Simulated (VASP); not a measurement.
Input of a VASP 6.6.1 run:

File POSCAR:

```
MgTi6O16
1.0
    4.6435389800      4.6435389800      0.0000000000
   -4.6435389800      4.6435389800      0.0000000000
    0.0000000000      0.0000000000      5.9273749100
Ti O Mg
6 16 1
Direct
    0.0308945200      0.4929308100     -0.0407537800
    0.4994162500     -0.0086516700     -0.0207773200
   -0.0016076300     -0.0309992100      0.2136979100
   -0.0374189200      0.5159068800      0.4734404400
    0.5027451300     -0.0283353500      0.4880315200
    0.0037114600      0.0418088700      0.7121540900
    0.1763572000      0.5281232300      0.2699354000
    0.7103678100     -0.0351234100      0.2612890500
    0.0063362200      0.1946486700      0.0287128000
    0.4776210800      0.7329318500      0.0051246800
    0.0104293800      0.7984576900     -0.0180622800
    0.4806058800      0.2603571700      0.1306036200
    0.2768045500     -0.0401218600      0.2951525400
    0.7874983000      0.5292968100      0.2550342100
    0.2090089000      0.4752454000      0.7516369100
    0.7020739700      0.0382450700      0.7692458500
   -0.0147252600      0.2115044600      0.4819206500
    0.5109521900      0.7158882900      0.5314823800
   -0.0124527300      0.8135922300      0.5409334900
    0.4952899500      0.2701787500      0.3761845300
    0.2961441600      0.0425228700      0.7612481700
    0.8182639500      0.4868555200      0.7643034800
    0.4795872200      0.5492754300      0.2606841000
```

Contents of INCAR.step1:

```
SYSTEM = MgTi6O16
PREC = Accurate
ENCUT = 520
EDIFF = 1E-5
ISMEAR = -1
SIGMA = 0.01
LREAL = .False.
LASPH = .True.
NELM = 120
ALGO = Normal
ISIF = 2
LWAVE = .True.
LCHARG = .False.
GGA = PE
NELECT = 174.0
NBANDS = 102
GGA_COMPAT = .False.
```

Contents of INCAR.step2:

```
SYSTEM = MgTi6O16
PREC = Accurate
ENCUT = 520
EDIFF = 1E-6
ISMEAR = -1
SIGMA = 0.01
LREAL = .False.
LASPH = .True.
NELM = 120
ALGO = Normal
ISIF = 2
LWAVE = .False.
LCHARG = .False.
GGA = PE
LHFCALC = .True.
AEXX = 0.25
PRECFOCK = Fast
ISTART = 1
NELECT = 174.0
NBANDS = 102
GGA_COMPAT = .False.
```

Contents of KPOINTS:

```
Automatic mesh
0
Gamma
  1 1 1
  0 0 0
```

Potentials or basis: VASP PAW PBE potentials, release 64 (Ti_sv, O, Mg).

Run with:

```console
$ cat potpaw_PBE.64/Ti_sv/POTCAR potpaw_PBE.64/O/POTCAR potpaw_PBE.64/Mg/POTCAR > POTCAR
$ cp INCAR.step1 INCAR
$ mpirun -np 1 vasp_gam > vasp.out
$ cp INCAR.step2 INCAR
$ mpirun -np 1 vasp_gam > vasp.out
```

(1) What does it give for the largest force?

Results:

(1) 0.783 eV/Å.

Caveat: the k points lie up to 1.06 Å⁻¹ apart, too coarse for converged energies, forces and pressures; the cell carries a net charge on a neutralising background, which shifts energy and pressure; the PAW data sets were made with another functional, which shifts forces and pressure a little.

Time and hardware: the PBE0 single point behind this (23 atoms in its input) needed 7.8 min (wall time) on one MPI rank of Intel Xeon 8481C. The host was shared with other jobs, which can slow a run.
